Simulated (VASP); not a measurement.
# InAs (F-43m) in VASP: notebook

Runs on InAs. Level: PBEsol. Tasks: single point, relaxation of cell and atoms.

Program: VASP 6.6.1. These are calculated values, not measurements. Logs are shortened: lines on timing, memory, paths and dates and some standing lists are left out, and cuts for length are marked.

## Step 1: The cell of the first run

Symmetry: F-43m, No. 216, cubic system. The conventional cell has a = 6.088 Å, b = 6.088 Å, c = 6.088 Å, α = 90.00°, β = 90.00°, γ = 90.00°. In (site symmetry -43m) has 4 As at 2.64 Å within 3.5 Å. As (site symmetry -43m) has 4 In at 2.64 Å within 3.5 Å.

## Step 2: Single point, PBEsol

INCAR reads:

```
  PREC = Accurate
  ENCUT = 500
  EDIFF = 1E-6
  ISMEAR = 0
  SIGMA = 0.1
  LREAL = F
  LASPH = T
  NELM = 120
  ALGO = Normal
  ISIF = 2
  LWAVE = F
  LCHARG = F
  GGA = PS
  NBANDS = 16
  GGA_COMPAT = F
```

KPOINTS reads:

```
regular mesh
0
Gamma
  10 10 10
```

POSCAR reads:

```
InAs
1.0
    0.0000000000      3.0437634602      3.0437634602
    3.0437634602      0.0000000000      3.0437634602
    3.0437634602      3.0437634602      0.0000000000
In As
1 1
Direct
    0.0000000000      0.0000000000      0.0000000000
    0.2500000000      0.2500000000      0.2500000000
```

Potentials or basis: VASP PAW PBE potentials, release 64 (In_d, As).

Started as:

```
$ cat potpaw_PBE.64/In_d/POTCAR potpaw_PBE.64/As/POTCAR > POTCAR
$ mpirun -np 1 vasp_std > vasp.out
```

OUTCAR:

```text
PREC = Accurate
   ENCUT = 500
   EDIFF = 1E-6
   ISMEAR = 0
   LREAL = F
   LASPH = T
   NELM = 120
   ISIF = 2
   GGA = PS

 ion  position               nearest neighbor table
   1  0.000  0.000  0.000-   2 2.64   2 2.64   2 2.64   2 2.64
   2  0.250  0.250  0.250-   1 2.64   1 2.64   1 2.64   1 2.64

  LATTYP: Found a face centered cubic cell.
 ALAT       =     6.0875269204

  Lattice vectors:

 A1 = (   0.0000000000,   3.0437634602,   3.0437634602)
 A2 = (   3.0437634602,   0.0000000000,   3.0437634602)
 A3 = (   3.0437634602,   3.0437634602,   0.0000000000)

Analysis of symmetry for initial positions (statically):
=====================================================================
 Subroutine PRICEL returns:
 Original cell was already a primitive cell.

 Routine SETGRP: Setting up the symmetry group for a
 face centered cubic supercell.

 Subroutine GETGRP returns: Found 24 space group operations
 (whereof 24 operations were pure point group operations)
 out of a pool of 48 trial point group operations.

The static configuration has the point symmetry T_d .

Analysis of symmetry for dynamics (positions and initial velocities):
=====================================================================
 Subroutine PRICEL returns:
 Original cell was already a primitive cell.

 Routine SETGRP: Setting up the symmetry group for a
 face centered cubic supercell.

 Subroutine GETGRP returns: Found 24 space group operations
 (whereof 24 operations were pure point group operations)
 out of a pool of 48 trial point group operations.

The dynamic configuration has the point symmetry T_d .

 Subroutine INISYM returns: Found 24 space group operations
 (whereof 24 operations are pure point group operations),
 and found     1 'primitive' translations

----------------------------------------------------------------------------------------

                                     Primitive cell

  volume of cell :      56.3979

  direct lattice vectors                    reciprocal lattice vectors
     0.000000000  3.043763460  3.043763460    -0.164270321  0.164270321  0.164270321
     3.043763460  0.000000000  3.043763460     0.164270321 -0.164270321  0.164270321
     3.043763460  3.043763460  0.000000000     0.164270321  0.164270321 -0.164270321

  length of vectors
[... 74 lines left out ...]
   ISTART =      0    job   : 0-new  1-cont  2-samecut
   ICHARG =      2    charge: 1-file 2-atom 10-const
   ISPIN  =      1    spin polarized calculation?
   LNONCOLLINEAR =      F non collinear calculations
   LSORBIT =      F    spin-orbit coupling
   LASPH  =      T    aspherical Exc in radial PAW
   ENCUT  =  500.0 eV  36.75 Ry    6.06 a.u.   7.85  7.85  7.85*2*pi/ulx,y,z
   NELM   =    120;   NELMIN=  2; NELMDL= -5     # of ELM steps
   EDIFF  = 0.1E-05   stopping-criterion for ELM
   LREAL  =      F    real-space projection
   EDIFFG = 0.1E-04   stopping-criterion for IOM
   NSW    =      0    number of steps for IOM
   IBRION =     -1    ionic relax: 0-MD 1-quasi-New 2-CG
   NFREE  =      0    steps in history (QN), initial steepest desc. (CG)
   ISIF   =      2    stress and relaxation
   ISYM   =      2    0-nonsym 1-usesym 2-fastsym
   POTIM  = 0.5000    time-step for ionic-motion
   TEBEG  =    0.0;   TEEND  =   0.0 temperature during run
   PSTRESS=    0.0 pullay stress
   NELECT =      18.0000    total number of electrons
   NUPDOWN=      -1.0000    fix difference up-down
   EMIN   =  10.00;   EMAX   =-10.00  energy-range for DOS
   EFERMI =   0.00;   METHOD = LEGACY
   ISMEAR =     0;   SIGMA  =   0.10  broadening in eV -4-tet -1-fermi 0-gaus
   EFERMI_NEDOS =   21; number of points for ismear=-14 and -15
   IALGO  =     38    algorithm
   IMIX   =      4    mixing-type and parameters
     AMIX     =   0.40;   BMIX     =  1.00
     AMIX_MAG =   1.60;   BMIX_MAG =  1.00
  volume/ion in A,a.u.               =      28.20       190.30
  Fermi-wavevector in a.u.,A,eV,Ry     =   1.118780  2.114188 17.029992  1.251669
  Thomas-Fermi vector in A             =   2.255414
   LORBIT       =      0    0 simple, 1 ext, 2 COOP (PROOUT), +10 PAW based schemes
   GGA     = PS    functional components
   LHFCALC =     F    Hartree Fock is set to
   AEXX    =    0.0000 exact exchange contribution
   IVDW    =     0    specifies the selected vdW correction
   LEPSILON=     F    determine dielectric tensor
   LRPA    =     F    only Hartree local field effects (RPA)
 non-spin polarized calculation
 Gauss-broadening in eV      SIGMA  =   0.10
  energy-cutoff  :      500.00
  volume of cell :       56.40
 maximum number of plane-waves:      1459
   NGX = 15   NGY = 15   NGZ = 15

 number of electron      17.9999992 magnetization

 Free energy of the ion-electron system (eV)
  ---------------------------------------------------
  ext. energy  EPLUGINS =         0.00000000
  ---------------------------------------------------
  free energy    TOTEN  =        -8.48992579 eV

  energy without entropy =       -8.48971355  energy(sigma->0) =       -8.48981967

 E-fermi :   4.2149     XC(G=0):  -9.1972

 val. band max:        4.1721922681   @ k =   0.0000   0.0000   0.0000
 cond. band min:       5.0041458778   @ k =   0.5000   0.0000   0.0000
 fundamental gap:      0.8319536097
 Fermi energy:         4.2148766466

 k-point     1 :       0.0000    0.0000    0.0000
  band No.  band energies     occupation
      1     -10.1196      2.00000
      2     -10.1196      2.00000
      3     -10.1196      2.00000
      4      -9.9998      2.00000
      5      -9.9998      2.00000
      6      -7.5898      2.00000
[... 433 lines left out ...]
      3     -10.0605      2.00000
      4     -10.0249      2.00000
      5      -9.9834      2.00000
      6      -6.1748      2.00000
[... 8 lines left out ...]
     15      15.1748      0.00000
     16      16.0065      0.00000

 [... further k-points ...]
[... 5 lines left out ...]
  --------------------------------------------------------------------------------------
  -------------------------------------------------------------------------------------
  Total        0.0273124      0.0273124      0.0273124      0.0000000      0.0000000      0.0000000
  in kB        0.7759034      0.7759034      0.7759034      0.0000000      0.0000000      0.0000000
  external PRESSURE =       0.7759034 kB  Pullay stress =       0.0000000 kB

 VOLUME and BASIS-vectors are now :
 -----------------------------------------------------------------------------
  energy-cutoff  :      500.00
  volume of cell :       56.40
      direct lattice vectors                 reciprocal lattice vectors
     0.000000000  3.043763460  3.043763460    -0.164270321  0.164270321  0.164270321
     3.043763460  0.000000000  3.043763460     0.164270321 -0.164270321  0.164270321
     3.043763460  3.043763460  0.000000000     0.164270321  0.164270321 -0.164270321

 POSITION                                       TOTAL-FORCE (eV/Angst)
 -----------------------------------------------------------------------------------
      0.00000      0.00000      0.00000         0.000000      0.000000      0.000000
      1.52188      1.52188      1.52188        -0.000000     -0.000000     -0.000000
 -----------------------------------------------------------------------------------
    total drift:                               -0.000000     -0.000000     -0.000000

  FREE ENERGIE OF THE ION-ELECTRON SYSTEM (eV)
  ---------------------------------------------------
  free  energy   TOTEN  =        -8.4899257889 eV

  energy  without entropy=       -8.4897135487  energy(sigma->0) =       -8.48981967
```

stdout:

```text
POSCAR found type information on POSCAR InAs
 POSCAR found :  2 types and       2 ions
 scaLAPACK will be used
 -----------------------------------------------------------------------------
|                                                                             |
|                                                                             |
|     You enforced a specific xc type in the INCAR file but a different       |
|     I HOPE YOU KNOW WHAT YOU ARE DOING!                                     |
|                                                                             |
 -----------------------------------------------------------------------------

 LDA part: xc-table for (Slater+PW92), standard interpolation
 POSCAR, INCAR and KPOINTS ok, starting setup
 FFT: planning ... GRIDC
 FFT: planning ... GRID_SOFT
 FFT: planning ... GRID
 WAVECAR not read
 entering main loop
```

Wall time 45 s (1 thread of Intel Xeon 8481C, shared host); peak memory 0.19 GiB.

Results:

| Property | Result |
| --- | --- |
| Free energy | -8.4899 eV |
| Pressure | 0.1 GPa |
| Band gap on the k mesh | zero (filled and empty bands touch) |

Caveat: semilocal functionals underestimate gaps, and a narrow one can read as zero; the PAW data sets were made with another functional, which shifts forces and pressure a little; spin-orbit coupling is left out, which moves the levels of the heavy elements.

(Part 1 of 2 ends here.)

The gap in the log of VASP goes by the Fermi energy; the results here count the filled bands.